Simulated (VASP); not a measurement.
KF:

```
K F
1.0
     4.54619    0.00000    0.00000
    -2.27310    3.93712    0.00000
     0.00000    0.00000    5.37599
K F
2 2
Direct
  0.33333 0.66667 0.25000
  0.66667 0.33333 0.75000
  0.66667 0.33333 0.25000
  0.33333 0.66667 0.75000
```

| Property | Result |
| --- | --- |
| Program | VASP 6.6.1 |
| Task | relaxation of cell and atoms |
| Functional | r2SCAN |
| Potentials or basis | VASP PAW PBE potentials, release 64 (K_sv, F) |
| Cutoff | 600 eV |
| k mesh | 6 × 6 × 4 |
| Occupations | fermi-dirac, width 0.02 eV |
| Spin | no spin polarisation |

At the start: pressure -1.2 GPa; volume 24.06 Å³/atom.

Q: Where does the relaxation end?

A: Over 4 steps the energy falls by 4.5 meV/atom and the volume is 22.94 Å³/atom (-4.7 %); space group P6_3/mmc (No. 194, to 0.1 Å) before and after.

The path:
| step | energy change (eV) | largest force (eV/Å) | pressure (GPa) | volume (Å³) |
| --- | --- | --- | --- | --- |
| 1 | 0.0000 | 0.0000 | -1.19 | 96.22 |
| 2 | -0.0142 | 0.0000 | -0.57 | 93.75 |
| 3 | -0.0180 | 0.0000 | -0.06 | 91.93 |
| 4 | -0.0180 | 0.0000 | 0.00 | 91.74 |

Final structure:
```
K F
1.0
     4.48300    0.00000    0.00000
    -2.24150    3.88239    0.00000
     0.00000    0.00000    5.27098
K F
2 2
Direct
  0.33333 0.66667 0.25000
  0.66667 0.33333 0.75000
  0.66667 0.33333 0.25000
  0.33333 0.66667 0.75000
```

Caveat: the PAW data sets were made with another functional, which shifts forces and pressure a little.

Run time: the r2SCAN cell relaxation behind this (4 atoms in its input) took 5.9 min of wall time on one MPI rank of AMD EPYC 9R45 (Zen 5). Launch command: `mpirun -np 1 vasp_std > vasp.out`. The host was shared, so the time is rough.
